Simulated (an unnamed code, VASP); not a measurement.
**One calculation of GaN, two programs**

File INCAR:

```
SYSTEM = GaN
PREC     = Accurate       ! precision mode
ENCUT    = 520            ! plane-wave cutoff, eV
EDIFF    = 1E-6           ! SCF threshold, eV
ISMEAR   = 0              ! smearing method
SIGMA    = 0.04           ! smearing width, eV
LREAL    = .FALSE.        ! projectors in reciprocal space
LASPH    = .TRUE.         ! aspherical terms in the spheres
NELM     = 120            ! most SCF steps
ALGO     = Normal         ! electronic algorithm
ISIF     = 2              ! what is computed and relaxed
LWAVE    = .FALSE.        ! write WAVECAR
LCHARG   = .FALSE.        ! write CHGCAR
LDIPOL   = .TRUE.       
IDIPOL   = 3            
DIPOL    = 0.5 0.5 0.655
GGA      = PE             ! functional
NBANDS   = 16             ! bands
GGA_COMPAT= .FALSE.      
NELMDL   = -8
```

The input KPOINTS:

```
regular mesh
0
G
  12 12 1
  0 0 0
```

POSCAR

```
GaN
1.0
    3.2765012303      0.0000000000      0.0000000000
   -1.6382506152      2.8375333010      0.0000000000
    0.0000000000      0.0000000000     21.7200000000
Ga N
1 1
Direct
    0.3333333333      0.6666666667      0.6544707821
    0.0000000000      0.0000000000      0.6554469553
```

Input for the unnamed code:

```yaml
crystal:
  lattice:
    - [3.2765012303, 0.0, 0.0]
    - [-1.6382506152, 2.837533301, 0.0]
    - [0.0, 0.0, 21.72]
  atoms:
    - { symbol: Ga, position: [0.3333333333, 0.6666666667, 0.6544707821] }
    - { symbol: "N", position: [0.0, 0.0, 0.6554469553] }
basis:
  ecutwfc: 420
kpoints:
  mp_grid: { grid: [12, 12, 1] }
hamiltonian:
  xc: pbe
  pseudopotentials: { kind: paw, paw: { folder: soft_1 } }
scf:
  occupations: { method: gaussian, width: 0.04 }
  n_extra_bands: 6
  max_iter: 160
output:
  forces: true
  eigenvalues: true
  write_density: true
  write_potential: true
  elf: true
  volumetric_format: npy
efield:
  axis: 3
  dipole_correction: true
```

Alike in both runs: task single point; functional PBE; k mesh 12 × 12 × 1; occupations gaussian, width 0.04 eV; no spin polarisation.

|  | VASP | unnamed code |
| --- | --- | --- |
| version | VASP 6.6.1 | unnamed code |
| potentials or method | VASP PAW PBE potentials, release 64 (Ga_d, N), cutoff 520 eV | scalar-relativistic, plane waves, PAW |
| valence electrons in the cell | 18 | 18 |

The unnamed code gave:

| Quantity | Value |
| --- | --- |
| gap on the k mesh at the Fermi level (eV) | 1.78 |
| least direct gap on the mesh (eV) | 2.22 |
| rms of the force components (eV/Å) | 0.045 |

Problem. Estimate VASP's values.

Solution. gap on the k mesh at the Fermi level (eV): 1.78; least direct gap on the mesh (eV): 2.23; rms of the force components (eV/Å): 0.046.

Atom by atom the forces differ by 0.000 eV/Å (rms over components). The functional is the same, so the differences come from potentials, cutoffs and numerics. The unnamed code's warnings: xc potential rough in thin density.

How long it took:

- unnamed code: 4.2 s of wall time on 2 threads of an Intel Xeon Platinum 8259CL (Skylake/Cascade Lake), started by `dft run input.yaml --threads 2 --pin off --max-ram 5120MiB --backend cpu --events-out ev --progress --plain --runs-dir out`.

Each time is that of a single run on a host shared with other jobs, which can slow it. A time includes anything else that the run computed. The unnamed code was a development build. These times show the scale of the cost.
